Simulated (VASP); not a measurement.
# Bi2Se3 in VASP: single point with PBEsol

Aim: the single point of Bi2Se3 with PBEsol.

All numbers are computed with VASP 6.6.1; they aren't measurements. Logs are shortened: lines on timing, memory, paths and dates and some standing lists are left out, and cuts for length are marked.

**1. The cell of the first run**

The cell holds a slab with vacuum, 5 atoms: a = 4.068 Å, b = 4.068 Å, c = 30.580 Å, α = 90.00°, β = 90.00°, γ = 120.00°.

**2. Single point, PBEsol**

Contents of INCAR:

```
ALGO     = Normal         # electronic algorithm
DIPOL    = 0.5 0.5 0.638
EDIFF    = 1E-6           # SCF threshold, eV
ENCUT    = 400            # plane-wave cutoff, eV
GGA      = PS             # functional
GGA_COMPAT= False        
IDIPOL   = 3            
ISIF     = 2              # what is computed and relaxed
ISMEAR   = 0              # smearing method
LASPH    = True           # aspherical terms in the spheres
LCHARG   = False          # write CHGCAR
LDIPOL   = True         
LREAL    = False          # projectors in reciprocal space
LWAVE    = False          # write WAVECAR
NBANDS   = 32             # bands
NELM     = 120            # most SCF steps
NELMDL   = -8           
PREC     = Accurate       # precision mode
SIGMA    = 0.04           # smearing width, eV
```

Contents of KPOINTS:

```
k-points
0
Gamma
  12 12 1
```

Contents of POSCAR:

```
Bi2Se3
1.0
    4.0684316659      0.0000000000      0.0000000000
   -2.0342158330      3.5233651762      0.0000000000
    0.0000000000      0.0000000000     30.5800000000
Se Bi
3 2
Direct
    0.3333333333      0.6666666667      0.5219113503
    0.0000000000      0.0000000000      0.6381255307
    0.6666666667      0.3333333333      0.7543545170
    0.6666666667      0.3333333333      0.5738232742
    0.3333333333      0.6666666667      0.7024632174
```

Potentials or basis: VASP PAW PBE potentials, release 64 (Se, Bi_d).

Launch:

```console
cat potpaw_PBE.64/Se/POTCAR potpaw_PBE.64/Bi_d/POTCAR > POTCAR
mpirun -np 1 vasp_std > vasp.out
```

OUTCAR:

```text
EDIFF = 1E-6
   ENCUT = 400
   GGA = PS
   ISIF = 2
   ISMEAR = 0
   LASPH = True
   LREAL = False
   NELM = 120
   NELMDL = -8
   PREC = Accurate

 ion  position               nearest neighbor table
   1  0.333  0.667  0.522-   4 2.84   4 2.84   4 2.84
   2  0.000  0.000  0.638-   4 3.06   4 3.06   4 3.06   5 3.06   5 3.06   5 3.06
   3  0.667  0.333  0.754-   5 2.83   5 2.83   5 2.83
   4  0.667  0.333  0.574-   1 2.84   1 2.84   1 2.84   2 3.06   2 3.06   2 3.06
   5  0.333  0.667  0.702-   3 2.83   3 2.83   3 2.83   2 3.06   2 3.06   2 3.06

  LATTYP: Found a hexagonal cell.
 ALAT       =     4.0684316659
 C/A-ratio  =     7.5164098875

  Lattice vectors:

 A1 = (   4.0684316659,   0.0000000000,   0.0000000000)
 A2 = (  -2.0342158330,   3.5233651762,   0.0000000000)
 A3 = (   0.0000000000,   0.0000000000,  30.5800000000)

Analysis of symmetry for initial positions (statically):
=====================================================================
 Subroutine PRICEL returns:
 Original cell was already a primitive cell.

 Routine SETGRP: Setting up the symmetry group for a
 hexagonal supercell.

 Subroutine GETGRP returns: Found  6 space group operations
 (whereof  6 operations were pure point group operations)
 out of a pool of 24 trial point group operations.

The static configuration has the point symmetry C_3v.

Analysis of symmetry for dynamics (positions and initial velocities):
=====================================================================
 Subroutine PRICEL returns:
 Original cell was already a primitive cell.

 Routine SETGRP: Setting up the symmetry group for a
 hexagonal supercell.

 Subroutine GETGRP returns: Found  6 space group operations
 (whereof  6 operations were pure point group operations)
 out of a pool of 24 trial point group operations.

The dynamic configuration has the point symmetry C_3v.

 Subroutine INISYM returns: Found  6 space group operations
 (whereof  6 operations are pure point group operations),
 and found     1 'primitive' translations

----------------------------------------------------------------------------------------

                                     Primitive cell

  volume of cell :     438.3512

  direct lattice vectors                    reciprocal lattice vectors
     4.068431666  0.000000000  0.000000000     0.245794960  0.141909787  0.000000000
    -2.034215833  3.523365176  0.000000000     0.000000000  0.283819573  0.000000000
[... 93 lines left out ...]
   POTIM  = 0.5000    time-step for ionic-motion
   TEBEG  =    0.0;   TEEND  =   0.0 temperature during run
   PSTRESS=    0.0 pullay stress
   NELECT =      48.0000    total number of electrons
   NUPDOWN=      -1.0000    fix difference up-down
   EMIN   =  10.00;   EMAX   =-10.00  energy-range for DOS
   EFERMI =   0.00;   METHOD = LEGACY
   ISMEAR =     0;   SIGMA  =   0.04  broadening in eV -4-tet -1-fermi 0-gaus
   EFERMI_NEDOS =   21; number of points for ismear=-14 and -15
   IALGO  =     38    algorithm
   IMIX   =      4    mixing-type and parameters
     AMIX     =   0.40;   BMIX     =  1.00
     AMIX_MAG =   1.60;   BMIX_MAG =  1.00
  volume/ion in A,a.u.               =      87.67       591.63
  Fermi-wavevector in a.u.,A,eV,Ry     =   0.783215  1.480062  8.346171  0.613426
  Thomas-Fermi vector in A             =   1.887098
   LORBIT       =      0    0 simple, 1 ext, 2 COOP (PROOUT), +10 PAW based schemes
   GGA     = PS    functional components
   LHFCALC =     F    Hartree Fock is set to
   AEXX    =    0.0000 exact exchange contribution
   IVDW    =     0    specifies the selected vdW correction
   LEPSILON=     F    determine dielectric tensor
   LRPA    =     F    only Hartree local field effects (RPA)
 non-spin polarized calculation
 Gauss-broadening in eV      SIGMA  =   0.04
  energy-cutoff  :      400.00
  volume of cell :      438.35
 maximum number of plane-waves:      8055
 NGX is ok and might be reduce to    28
   NGX = 13   NGY = 13   NGZ = 99

 dipolmoment           0.000000      0.000000      0.000698 electrons x Angstroem

 number of electron      47.9999991 magnetization

 dipolmoment           0.000000      0.000000     -0.000205 electrons x Angstroem

 Free energy of the ion-electron system (eV)
  ---------------------------------------------------
  ext. energy  EPLUGINS =         0.00000000
  ---------------------------------------------------
  free energy    TOTEN  =       -21.94067767 eV

  energy without entropy =      -21.94067767  energy(sigma->0) =      -21.94067767

 E-fermi :  -2.3875     XC(G=0):  -3.4638

 val. band max:       -2.6005662368   @ k =   0.1667   0.0833   0.0000
 cond. band min:      -1.6333573356   @ k =   0.0000   0.0000   0.0000
 fundamental gap:      0.9672089012
 Fermi energy:        -2.3875032757

 k-point     1 :       0.0000    0.0000    0.0000
  band No.  band energies     occupation
      1     -25.1035      2.00000
      2     -25.1035      2.00000
      3     -25.1011      2.00000
      4     -25.1011      2.00000
      5     -25.0842      2.00000
      6     -25.0809      2.00000
[... 654 lines left out ...]
     31       4.7595      0.00000
     32       4.7613      0.00000

------------------------ aborting loop because EDIFF is reached ----------------------------------------

 vacuum level on the upper side and lower side of the slab       (xc-potential included)        -0.009        -0.006

  FORCE on cell =-STRESS in cart. coord.  units (eV):
  Direction    XX          YY          ZZ          XY          YZ          ZX
  --------------------------------------------------------------------------------------
  -------------------------------------------------------------------------------------
  Total        0.5988742      0.5988742     -0.5509788     -0.0000000      0.0000000     -0.0000000
  in kB        2.1888904      2.1888904     -2.0138323     -0.0000000      0.0000000     -0.0000000
  external PRESSURE =       0.7879828 kB  Pullay stress =       0.0000000 kB

 VOLUME and BASIS-vectors are now :
 -----------------------------------------------------------------------------
  energy-cutoff  :      400.00
  volume of cell :      438.35
      direct lattice vectors                 reciprocal lattice vectors
     4.068431666  0.000000000  0.000000000     0.245794960  0.141909787  0.000000000
    -2.034215833  3.523365176  0.000000000     0.000000000  0.283819573  0.000000000
     0.000000000  0.000000000 30.580000000     0.000000000  0.000000000  0.032701112

 POSITION                                       TOTAL-FORCE (eV/Angst)
 -----------------------------------------------------------------------------------
     -0.00000      2.34891     15.96005         0.000000      0.000000      0.015017
      0.00000      0.00000     19.51388         0.000000      0.000000      0.003609
      2.03422      1.17446     23.06816         0.000000      0.000000     -0.011522
      2.03422      1.17446     17.54752        -0.000000      0.000000      0.094253
     -0.00000      2.34891     21.48133         0.000000     -0.000000     -0.101357
 -----------------------------------------------------------------------------------
    total drift:                               -0.000000      0.000000      0.000393

  FREE ENERGIE OF THE ION-ELECTRON SYSTEM (eV)
  ---------------------------------------------------
  free  energy   TOTEN  =       -21.9406776733 eV

  energy  without entropy=      -21.9406776733  energy(sigma->0) =      -21.94067767

 vacuum level on the upper side and lower side of the slab         3.278         3.281
```

OSZICAR:

```text
N       E                     dE             d eps       ncg     rms          rms(c)
DAV:   1     0.353141719487E+03    0.35314E+03   -0.18556E+04  1576   0.977E+02
DAV:   2     0.156348396418E+02   -0.33751E+03   -0.32874E+03  1568   0.269E+02
DAV:   3    -0.212450709752E+02   -0.36880E+02   -0.36264E+02  1536   0.105E+02
[... 18 lines left out ...]
DAV:  22    -0.219406697445E+02   -0.92487E-05   -0.22957E-07  1024   0.193E-03    0.540E-04
DAV:  23    -0.219406742207E+02   -0.44763E-05   -0.13968E-07   976   0.137E-03    0.442E-04
DAV:  24    -0.219406756200E+02   -0.13993E-05   -0.27300E-08  1040   0.117E-03    0.386E-04
DAV:  25    -0.219406773795E+02   -0.17594E-05   -0.31572E-08   912   0.738E-04    0.196E-04
DAV:  26    -0.219406776733E+02   -0.29384E-06   -0.72770E-09  1024   0.443E-04
   1 F= -.21940678E+02 E0= -.21940678E+02  d E =-.901281E-15
```

Wall time 5.4 min (1 thread of Intel Xeon 8481C, shared host); peak memory 0.49 GiB.

What came out:

| Item | Value |
| --- | --- |
| Free energy | -21.9407 eV |
| Largest force | 0.101 eV/Å |
| Band gap on the k mesh | 0.97 eV (least direct gap 1.31 eV) |

Forces on the atoms (eV/Å):
```
Se   0.000  0.000  0.015
Se   0.000  0.000  0.004
Se   0.000  0.000 -0.012
Bi   0.000  0.000  0.094
Bi   0.000  0.000 -0.101
```

Caveat: the PAW data sets were made with another functional, which shifts forces and pressure a little; spin-orbit coupling is left out, which moves the levels of the heavy elements.
